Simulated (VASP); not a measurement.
The system is GaAs2.

```
Ga As
1.0
     3.87295    0.00000    0.00000
     0.00000    3.87295    0.00000
     0.00000    0.00000    4.94599
Ga As
1 2
Cartesian
  1.9365 1.9365 0.0000
  0.0000 0.0000 3.8760
  0.0000 0.0000 1.0700
```

The cell was generated, and may not be a known phase.

* Program: VASP 6.6.1
* Task: relaxation of cell and atoms
* Functional: PBE
* Potentials or basis: VASP PAW PBE potentials, release 64 (Ga_d, As)
* Cutoff: 500 eV
* k mesh: 5 × 5 × 4
* Occupations: gaussian, width 0.2 eV
* Spin: no spin polarisation

At the start: pressure 5.3 GPa; volume 24.73 Å³/atom.

Question: Where does the relaxation end?

Answer: Over 13 steps the energy falls by 321.6 meV/atom and the volume is 21.73 Å³/atom (-12.1 %); space group P4/mmm (No. 123, to 0.1 Å) before and after.

Step by step:
| step | energy change (eV) | largest force (eV/Å) | pressure (GPa) | volume (Å³) |
| --- | --- | --- | --- | --- |
| 1 | 0.0000 | 4.0964 | 5.27 | 74.19 |
| 2 | -0.3037 | 0.2500 | -8.21 | 82.57 |
| 3 | -0.3284 | 0.0382 | -7.88 | 81.86 |
| 4 | -0.3716 | 0.3846 | -7.34 | 80.99 |
| 5 | -0.5254 | 0.0335 | -3.62 | 77.65 |
| 6 | -0.6756 | 0.0883 | -1.98 | 72.47 |
| 7 | -0.6361 | 1.0711 | 11.98 | 57.96 |
| 8 | -0.7915 | 0.0070 | 1.56 | 66.47 |
| 9 | -0.7965 | 0.1038 | 3.04 | 64.77 |
| 10 | -0.8723 | 0.3132 | 3.42 | 63.62 |
| 11 | -0.7635 | 0.6315 | 7.50 | 59.67 |
| 12 | -0.9195 | 0.3224 | 4.15 | 62.35 |
| 13 | -0.9647 | 0.0315 | 0.41 | 65.18 |

Final structure:
```
CELL_PARAMETERS angstrom
3.38560 0.00000 0.00000
0.00000 3.38560 0.00000
0.00000 0.00000 5.68687
ATOMIC_POSITIONS crystal
Ga 0.50000 0.50000 0.00000
As 0.00000 0.00000 0.75438
As 0.00000 0.00000 0.24562
```

Caveat: an odd number of electrons without spin polarisation forces a metal; a magnetic or distorted state may lie lower.

Time and hardware: the PBE cell relaxation behind this (3 atoms in its input) needed 2.6 min on one MPI rank of Intel Xeon 8481C. Command: `mpirun -np 1 vasp_std > vasp.out`. The host was shared, so the time is rough.
